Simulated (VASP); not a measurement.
## BeZn3Se4: single point with PBE

The system is BeZn3Se4.

```
CELL_PARAMETERS angstrom
4.32373 0.00000 0.00000
0.00000 4.32373 0.00000
0.00000 0.00000 9.05939
ATOMIC_POSITIONS crystal
Be 0.00000 0.00000 0.50000
Zn 0.50000 0.50000 0.36710
Zn 0.50000 0.50000 0.63290
Zn 0.00000 0.00000 0.00000
Se 0.00000 0.50000 0.19559
Se 0.50000 0.00000 0.19559
Se 0.00000 0.50000 0.80441
Se 0.50000 0.00000 0.80441
```

The cell was generated, and may not be a known phase.

```yaml
Program: VASP 6.6.1
Task: single point
Functional: PBE
Potentials_or_basis: VASP PAW PBE potentials, release 64 (Be, Zn, Se)
Cutoff: 600 eV
k_mesh: 3 × 3 × 2
Occupations: gaussian, width 0.15 eV
Spin: no spin polarisation
```

```json
{
  "Pressure": "-0.2 GPa",
  "Largest force": "0.042 eV/Å",
  "Band gap on the k mesh": "zero (bands 31 and 32 overlap by 1.39 eV)"
}
```

Forces on the atoms (eV/Å):
```
Be   0.000  0.000  0.000
Zn   0.000  0.000  0.033
Zn   0.000  0.000 -0.033
Zn   0.000  0.000  0.000
Se   0.000  0.000 -0.042
Se   0.000  0.000 -0.042
Se   0.000  0.000  0.042
Se   0.000  0.000  0.042
```

Levels at points of the mesh, in eV from the Fermi level:
```
           k point  band 28  band 29  band 30  band 31  band 32  band 33
(0.00, 0.00, 0.00)    -0.10     0.30     0.30     0.53     0.91     0.91
(0.00, 0.00, 0.50)    -0.23     0.33     0.44     0.44     0.67     0.84
```

Run time: 69 s on 1 thread of Intel Xeon 8481C, with other jobs on the host, peak memory 0.31 GiB.

Caveat: the k points lie up to 0.48 Å⁻¹ apart, too coarse for converged energies and pressures of a metal.
